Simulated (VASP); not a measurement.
Input of a VASP 6.6.1 run:

Contents of INCAR:

```
PREC     = Accurate       # precision mode
ENCUT    = 500            # plane-wave cutoff, eV
EDIFF    = 1E-6           # SCF threshold, eV
ISMEAR   = 0              # smearing method
SIGMA    = 0.1            # smearing width, eV
LREAL    = False          # projectors in reciprocal space
LASPH    = True           # aspherical terms in the spheres
NELM     = 120            # most SCF steps
ALGO     = Normal         # electronic algorithm
ISIF     = 2              # what is computed and relaxed
LWAVE    = False          # write WAVECAR
LCHARG   = True           # write CHGCAR
GGA      = PS             # functional
LELF     = True           # ELF
LVHAR    = True         
NBANDS   = 12             # bands
GGA_COMPAT= False
```

File KPOINTS:

```
regular mesh
0
Gamma
  18 18 18
```

File POSCAR:

```
Ti
1.0
    0.0000000000      2.0276444533      2.0276444533
    2.0276444533      0.0000000000      2.0276444533
    2.0276444533      2.0276444533      0.0000000000
Ti
1
Direct
    0.0000000000      0.0000000000      0.0000000000
```

Potentials or basis: VASP PAW PBE potentials, release 64 (Ti_sv).

Launch:

```sh
$ cat potpaw_PBE.64/Ti_sv/POTCAR > POTCAR
$ mpirun -np 1 vasp_std > vasp.out
```

**Question.** Estimate the band gap on the k mesh.

**Answer.** Zero (bands 6 and 7 overlap by 1.35 eV).

**Question.** Predict the pressure.

**Answer.** -0.3 GPa.

Caveat: the PAW data sets were made with another functional, which shifts forces and pressure a little.

Run time: the PBEsol single point behind this needed 27 s on one MPI rank of Intel Xeon 8481C. The host was shared with other jobs, which can slow a run.
